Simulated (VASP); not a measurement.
# BaTiO3 (Pm-3m) in VASP: a series of runs

The runs below take BaTiO3 through single point, relaxation of cell and atoms, with r2SCAN.

Program: VASP 6.6.1. These are calculated values, not measurements. Logs are shortened: lines on timing, memory, paths and dates and some standing lists are left out, and cuts for length are marked.

### 1 The cell of the first run

Symmetry: Pm-3m, No. 221, cubic system. Conventional cell: a = 4.021 Å, b = 4.021 Å, c = 4.021 Å, α = 90.00°, β = 90.00°, γ = 90.00°. Ba (site symmetry m-3m) has 12 O at 2.84 Å and 8 Ti at 3.48 Å within 3.7 Å. Within 2.7 Å of Ti (site symmetry m-3m) lie 6 O at 2.01 Å. Within 2.7 Å of O (site symmetry 4/mmm) lie 2 Ti at 2.01 Å.

### 2 Single point, r2SCAN, collinear spin

Contents of POSCAR:

```
BaTiO3
1.0
    4.0206704654      0.0000000000      0.0000000000
    0.0000000000      4.0206704654      0.0000000000
    0.0000000000      0.0000000000      4.0206704654
Ba Ti O
1 1 3
Direct
    0.5000000000      0.5000000000      0.5000000000
    0.0000000000      0.0000000000      0.0000000000
    0.5000000000      0.0000000000      0.0000000000
    0.0000000000      0.5000000000      0.0000000000
    0.0000000000      0.0000000000      0.5000000000
```

Contents of INCAR.step1:

```
SYSTEM = BaTiO3
PREC     = Accurate       ! precision mode
ENCUT    = 660            ! plane-wave cutoff, eV
ISMEAR   = 0              ! smearing method
SIGMA    = 0.05           ! smearing width, eV
LREAL    = .FALSE.        ! projectors in reciprocal space
LASPH    = .TRUE.         ! aspherical terms in the spheres
NELM     = 200            ! most SCF steps
ISPIN    = 2              ! spin polarisation
MAGMOM   = 0 1 0 0 0      ! initial moments
LMAXMIX  = 4              ! l up to which the mixer works
NBANDS   = 32             ! bands
GGA      = PE             ! functional
ALGO     = Normal         ! electronic algorithm
EDIFF    = 1E-5           ! SCF threshold, eV
LWAVE    = .TRUE.         ! write WAVECAR
LCHARG   = .FALSE.        ! write CHGCAR
GGA_COMPAT= .FALSE.
```

Contents of INCAR.step2:

```
SYSTEM = BaTiO3
PREC     = Accurate       ! precision mode
ENCUT    = 660            ! plane-wave cutoff, eV
EDIFF    = 1E-6           ! SCF threshold, eV
ISMEAR   = 0              ! smearing method
SIGMA    = 0.05           ! smearing width, eV
LREAL    = .FALSE.        ! projectors in reciprocal space
LASPH    = .TRUE.         ! aspherical terms in the spheres
NELM     = 200            ! most SCF steps
ALGO     = Normal         ! electronic algorithm
ISIF     = 2              ! what is computed and relaxed
LWAVE    = .FALSE.        ! write WAVECAR
LCHARG   = .FALSE.        ! write CHGCAR
ISPIN    = 2              ! spin polarisation
MAGMOM   = 0 1 0 0 0      ! initial moments
LORBIT   = 11             ! projections on sites
LMAXMIX  = 4              ! l up to which the mixer works
METAGGA  = R2SCAN         ! meta-GGA
LMIXTAU  = .TRUE.       
NBANDS   = 32             ! bands
ISTART   = 1            
GGA_COMPAT= .FALSE.
```

Contents of KPOINTS:

```
Automatic mesh
0
G
  6 6 6
  0 0 0
```

Potentials or basis: VASP PAW PBE potentials, release 64 (Ba_sv, Ti_sv, O).

On the command line:

```
$ cat potpaw_PBE.64/Ba_sv/POTCAR potpaw_PBE.64/Ti_sv/POTCAR potpaw_PBE.64/O/POTCAR > POTCAR
$ cp INCAR.step1 INCAR
$ mpirun -np 1 vasp_std > vasp.out
$ cp INCAR.step2 INCAR
$ mpirun -np 1 vasp_std > vasp.out
```

OUTCAR:

```text
SYSTEM = BaTiO3
   PREC = Accurate
   ENCUT = 660
   EDIFF = 1E-6
   ISMEAR = 0
   LREAL = .FALSE.
   LASPH = .TRUE.
   NELM = 200
   ISIF = 2
   ISPIN = 2
   LORBIT = 11
   METAGGA = R2SCAN
   ISTART = 1

 ion  position               nearest neighbor table
   1  0.500  0.500  0.500-   3 2.84   4 2.84   5 2.84   3 2.84   4 2.84   3 2.84   5 2.84   3 2.84
                             4 2.84   5 2.84   4 2.84   5 2.84   2 3.48   2 3.48   2 3.48   2 3.48
   2  0.000  0.000  0.000-   3 2.01   4 2.01   5 2.01   5 2.01   4 2.01   3 2.01   1 3.48   1 3.48
                             1 3.48   1 3.48   1 3.48   1 3.48   1 3.48   1 3.48
   3  0.500  0.000  0.000-   2 2.01   2 2.01   1 2.84   1 2.84   1 2.84   1 2.84
   4  0.000  0.500  0.000-   2 2.01   2 2.01   1 2.84   1 2.84   1 2.84   1 2.84
   5  0.000  0.000  0.500-   2 2.01   2 2.01   1 2.84   1 2.84   1 2.84   1 2.84

  LATTYP: Found a simple cubic cell.
 ALAT       =     4.0206704654

  Lattice vectors:

 A1 = (   4.0206704654,   0.0000000000,   0.0000000000)
 A2 = (   0.0000000000,   4.0206704654,   0.0000000000)
 A3 = (   0.0000000000,   0.0000000000,   4.0206704654)

Analysis of symmetry for initial positions (statically):
=====================================================================
 Subroutine PRICEL returns:
 Original cell was already a primitive cell.

 Routine SETGRP: Setting up the symmetry group for a
 simple cubic supercell.

 Subroutine GETGRP returns: Found 48 space group operations
 (whereof 48 operations were pure point group operations)
 out of a pool of 48 trial point group operations.

The static configuration has the point symmetry O_h .

Analysis of symmetry for dynamics (positions and initial velocities):
=====================================================================
 Subroutine PRICEL returns:
 Original cell was already a primitive cell.

 Routine SETGRP: Setting up the symmetry group for a
 simple cubic supercell.

 Subroutine GETGRP returns: Found 48 space group operations
 (whereof 48 operations were pure point group operations)
 out of a pool of 48 trial point group operations.

The dynamic configuration has the point symmetry O_h .

Analysis of structural, dynamic, and magnetic symmetry:
=====================================================================
 Subroutine PRICEL returns:
 Original cell was already a primitive cell.

 Routine SETGRP: Setting up the symmetry group for a
 simple cubic supercell.

 Subroutine GETGRP returns: Found 48 space group operations
 (whereof 48 operations were pure point group operations)
 out of a pool of 48 trial point group operations.

The overall configuration has the point symmetry O_h .

 Subroutine INISYM returns: Found 48 space group operations
 (whereof 48 operations are pure point group operations),
 and found     1 'primitive' translations

----------------------------------------------------------------------------------------

                                     Primitive cell

  volume of cell :      64.9973

  direct lattice vectors                    reciprocal lattice vectors
     4.020670465  0.000000000  0.000000000     0.248714738  0.000000000  0.000000000
     0.000000000  4.020670465  0.000000000     0.000000000  0.248714738  0.000000000
     0.000000000  0.000000000  4.020670465     0.000000000  0.000000000  0.248714738

  length of vectors
     4.020670465  4.020670465  4.020670465     0.248714738  0.248714738  0.248714738

  position of ions in fractional coordinates (direct lattice)
     0.500000000  0.500000000  0.500000000
     0.000000000  0.000000000  0.000000000
     0.500000000  0.000000000  0.000000000
     0.000000000  0.500000000  0.000000000
     0.000000000  0.000000000  0.500000000

  ion indices of the primitive-cell ions
   primitive index   ion index
                 1           1
                 2           2
                 3           3
                 4           4
                 5           5

----------------------------------------------------------------------------------------

 KPOINTS: Automatic mesh

Automatic generation of k-mesh.
 Grid dimensions read from file:
 generate k-points for:    6    6    6

 Generating k-lattice:

  Cartesian coordinates                     Fractional coordinates (reciprocal lattice)
     0.041452456  0.000000000  0.000000000     0.166666667  0.000000000  0.000000000
     0.000000000  0.041452456  0.000000000     0.000000000  0.166666667  0.000000000
     0.000000000  0.000000000  0.041452456     0.000000000  0.000000000  0.166666667

  Length of vectors
     0.041452456  0.041452456  0.041452456

  Shift w.r.t. Gamma in fractional coordinates (k-lattice)
     0.000000000  0.000000000  0.000000000

 Subroutine IBZKPT returns following result:
 ===========================================

 Found     20 irreducible k-points:

 Following reciprocal coordinates:
            Coordinates               Weight
  0.000000  0.000000  0.000000      1.000000
  0.166667  0.000000  0.000000      6.000000
  0.333333  0.000000  0.000000      6.000000
  0.500000  0.000000  0.000000      3.000000
  0.166667  0.166667  0.000000     12.000000
  0.333333  0.166667  0.000000     24.000000
[... 12 lines left out ...]
  0.500000  0.500000  0.333333      6.000000
  0.500000  0.500000  0.500000      1.000000
   k-points           NKPTS =     20   k-points in BZ     NKDIM =     20   number of bands    NBANDS=     32
   number of dos      NEDOS =    301   number of ions     NIONS =      5
   total plane-waves  NPLWV =  46656
   dimension x,y,z NGX =    36 NGY =   36 NGZ =   36
   dimension x,y,z NGXF=    72 NGYF=   72 NGZF=   72
   ions per type =               1   1   3
   NGX,Y,Z   is equivalent  to a cutoff of  14.89, 14.89, 14.89 a.u.
   NGXF,Y,Z  is equivalent  to a cutoff of  29.77, 29.77, 29.77 a.u.
 SYSTEM =  BaTiO3
   PREC   = accura    normal or accurate (medium, high low for compatibility)
   ISTART =      1    job   : 0-new  1-cont  2-samecut
   ICHARG =      0    charge: 1-file 2-atom 10-const
   ISPIN  =      2    spin polarized calculation?
   LNONCOLLINEAR =      F non collinear calculations
   LSORBIT =      F    spin-orbit coupling
   LASPH  =      T    aspherical Exc in radial PAW
   ENCUT  =  660.0 eV  48.51 Ry    6.96 a.u.   8.42  8.42  8.42*2*pi/ulx,y,z
   NELM   =    200;   NELMIN=  2; NELMDL=  0     # of ELM steps
   EDIFF  = 0.1E-05   stopping-criterion for ELM
   LREAL  =      F    real-space projection
[... 7 lines left out ...]
   TEBEG  =    0.0;   TEEND  =   0.0 temperature during run
   PSTRESS=    0.0 pullay stress
   NELECT =      40.0000    total number of electrons
   NUPDOWN=      -1.0000    fix difference up-down
   EMIN   =  10.00;   EMAX   =-10.00  energy-range for DOS
   EFERMI =   0.00;   METHOD = LEGACY
   ISMEAR =     0;   SIGMA  =   0.05  broadening in eV -4-tet -1-fermi 0-gaus
   EFERMI_NEDOS =   21; number of points for ismear=-14 and -15
   IALGO  =     38    algorithm
   IMIX   =      4    mixing-type and parameters
     AMIX     =   0.40;   BMIX     =  1.00
     AMIX_MAG =   1.60;   BMIX_MAG =  1.00
  volume/ion in A,a.u.               =      13.00        87.72
  Fermi-wavevector in a.u.,A,eV,Ry     =   1.392504  2.631450 26.382601  1.939066
  Thomas-Fermi vector in A             =   2.516240
   LORBIT       =     11    0 simple, 1 ext, 2 COOP (PROOUT), +10 PAW based schemes
   METAGGA = R2SCAN    functional components
   LHFCALC =     F    Hartree Fock is set to
   AEXX    =    0.0000 exact exchange contribution
   IVDW    =     0    specifies the selected vdW correction
   LEPSILON=     F    determine dielectric tensor
   LRPA    =     F    only Hartree local field effects (RPA)
 spin polarized calculation
 Gauss-broadening in eV      SIGMA  =   0.05
  energy-cutoff  :      660.00
  volume of cell :       65.00
 maximum number of plane-waves:      2518
 NGX is ok and might be reduce to    36

 number of electron      39.9999997 magnetization       0.0000000

 number of electron      39.9999997 magnetization      -0.0000000

 Free energy of the ion-electron system (eV)
  ---------------------------------------------------
  ext. energy  EPLUGINS =         0.00000000
  ---------------------------------------------------
  free energy    TOTEN  =       -74.24732159 eV

  energy without entropy =      -74.24732159  energy(sigma->0) =      -74.24732159

 E-fermi :   3.7441     XC(G=0): -11.8406

 val. band max:        3.4247141589   @ k =   0.5000   0.5000   0.5000
 cond. band min:       5.5272912300   @ k =   0.0000   0.0000   0.0000
 fundamental gap:      2.1025770712
 Fermi energy:         3.7441084912

 spin component 1

 k-point     1 :       0.0000    0.0000    0.0000
  band No.  band energies     occupation
      1     -55.5209      1.00000
      2     -30.6709      1.00000
      3     -30.6709      1.00000
      4     -30.6709      1.00000
      5     -22.0762      1.00000
      6     -14.4054      1.00000
[... 689 lines left out ...]
     31      17.0419      0.00000
     32      19.4428      0.00000
 Fermi energy:         3.7441084912

 spin component 2

 k-point     1 :       0.0000    0.0000    0.0000
  band No.  band energies     occupation
      1     -55.5209      1.00000
      2     -30.6709      1.00000
      3     -30.6709      1.00000
      4     -30.6709      1.00000
      5     -22.0762      1.00000
      6     -14.4054      1.00000
[... 689 lines left out ...]
     31      17.0419      0.00000
     32      19.4428      0.00000

------------------------ aborting loop because EDIFF is reached ----------------------------------------

  FORCE on cell =-STRESS in cart. coord.  units (eV):
  Direction    XX          YY          ZZ          XY          YZ          ZX
  --------------------------------------------------------------------------------------
  -------------------------------------------------------------------------------------
  Total       -0.7160920     -0.7160920     -0.7160920      0.0000000     -0.0000000      0.0000000
  in kB      -17.6515943    -17.6515943    -17.6515943      0.0000000     -0.0000000      0.0000000
  external PRESSURE =     -17.6515943 kB  Pullay stress =       0.0000000 kB

 VOLUME and BASIS-vectors are now :
 -----------------------------------------------------------------------------
  energy-cutoff  :      660.00
  volume of cell :       65.00
      direct lattice vectors                 reciprocal lattice vectors
     4.020670465  0.000000000  0.000000000     0.248714738  0.000000000  0.000000000
     0.000000000  4.020670465  0.000000000     0.000000000  0.248714738  0.000000000
     0.000000000  0.000000000  4.020670465     0.000000000  0.000000000  0.248714738

 POSITION                                       TOTAL-FORCE (eV/Angst)
 -----------------------------------------------------------------------------------
      2.01034      2.01034      2.01034         0.000000      0.000000      0.000000
      0.00000      0.00000      0.00000         0.000000      0.000000      0.000000
      2.01034      0.00000      0.00000         0.000000      0.000000      0.000000
      0.00000      2.01034      0.00000         0.000000      0.000000      0.000000
      0.00000      0.00000      2.01034         0.000000      0.000000      0.000000
 -----------------------------------------------------------------------------------
    total drift:                                0.000000      0.000000     -0.000000

  FREE ENERGIE OF THE ION-ELECTRON SYSTEM (eV)
  ---------------------------------------------------
  free  energy   TOTEN  =       -74.2473215879 eV

  energy  without entropy=      -74.2473215879  energy(sigma->0) =      -74.24732159

 total charge

# of ion       s       p       d       tot
------------------------------------------
    1        2.017   5.668   0.296   7.981
    2        2.202   6.260   1.613  10.075
    3        1.563   3.495   0.000   5.058
    4        1.563   3.495   0.000   5.058
    5        1.563   3.495   0.000   5.058
--------------------------------------------------
tot          8.907  22.413   1.910  33.230

 magnetization (x)

# of ion       s       p       d       tot
------------------------------------------
    1       -0.000  -0.000  -0.000  -0.000
    2       -0.000   0.000  -0.000  -0.000
    3        0.000   0.000   0.000   0.000
    4        0.000   0.000   0.000   0.000
    5        0.000   0.000   0.000   0.000
--------------------------------------------------
tot          0.000   0.000  -0.000   0.000
```

Wall time 7.5 min (1 thread of Oxide Virtual Turin-like, shared host); peak memory 0.29 GiB.

Results:

```
Free energy                                           : -74.2473 eV
Pressure                                              : -1.8 GPa
Band gap on the k mesh                                : 2.10 eV (least direct gap 2.27 eV)
Net moment                                            : 0.00 μB per cell
Valence electrons inside the program's atomic spheres : Ba 7.98; Ti 10.07; O 5.06
```

Levels at points of the mesh, in eV from the valence-band top:
Spin up:
```tsv
k point	band 16	band 17	band 18	band 19	band 20	band 21	band 22	band 23	band 24	band 25
(0.00, 0.00, 0.00)	-1.10	-1.10	-0.17	-0.17	-0.17	2.10	2.10	2.10	4.07	4.07
(0.50, 0.00, 0.00)	-1.88	-1.81	-1.81	-0.75	-0.75	2.25	3.78	3.78	4.08	6.17
(0.50, 0.50, 0.00)	-2.63	-1.79	-0.89	-0.89	-0.09	3.78	3.78	4.22	4.97	7.94
(0.50, 0.50, 0.50)	-2.43	-2.43	0.00	0.00	0.00	4.45	4.45	4.45	7.35	7.35
```
Spin down:
```tsv
k point	band 17	band 18	band 19	band 20	band 21	band 22	band 23	band 24
(0.00, 0.00, 0.00)	-1.10	-0.17	-0.17	-0.17	2.10	2.10	2.10	4.07
(0.50, 0.00, 0.00)	-1.81	-1.81	-0.75	-0.75	2.25	3.78	3.78	4.08
(0.50, 0.50, 0.00)	-1.79	-0.89	-0.89	-0.09	3.78	3.78	4.22	4.97
(0.50, 0.50, 0.50)	-2.43	0.00	0.00	0.00	4.45	4.45	4.45	7.35
```

Caveat: the PAW data sets were made with another functional, which shifts forces and pressure a little; spin-orbit coupling is left out, which moves the levels of the heavy elements.

(Part 1 of 2 ends here.)
